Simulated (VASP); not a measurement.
H:

```
CELL_PARAMETERS angstrom
0.00000 1.50594 1.50594
1.50594 0.00000 1.50594
1.50594 1.50594 0.00000
ATOMIC_POSITIONS crystal
H 0.00000 0.00000 0.00000
H 0.26660 0.26660 0.23340
```

This cell differs from its parent crystal: atom 2 (H) moved by [0.0, 0.0, 0.05] A.

Base run:

| Quantity | Value |
| --- | --- |
| Program | VASP 6.6.1 |
| Functional | PBE |
| Potentials or basis | VASP PAW PBE potentials, release 64 (H) |
| Cutoff | 500 eV |
| k mesh | 14 × 14 × 14 |
| Occupations | fermi-dirac, width 0.05 eV |
| Spin | no spin polarisation |

Its results: band gap on the k mesh zero (band 1 reaches 2.50 eV, above the bottom of band 2 at 1.57 eV); pressure -0.5 GPa; largest force 0.216 eV/Å.

Q: The run is repeated on the same cell with these changes: cutoff from 500 eV to 400 eV; further incar settings from ALGO = Normal; EDIFF = 1e-06; NBANDS = 8 to ALGO = Normal; EDIFF = 1e-08; NBANDS = 8. What comes out?

A: Band gap on the k mesh zero (band 1 reaches 2.51 eV, above the bottom of band 2 at 1.58 eV); pressure -2.0 GPa; largest force 0.219 eV/Å.

Cost: of two timed runs behind this (inputs of 2 atoms), the shorter needed 9.6 s of wall time and the longer 11 s, on one MPI rank of Intel Xeon Platinum 8488C (Sapphire Rapids). Among them: PBE single point, 11 s. Launch command: `mpirun -np 1 vasp_std > vasp.out`. The hosts were shared, so the times are rough.
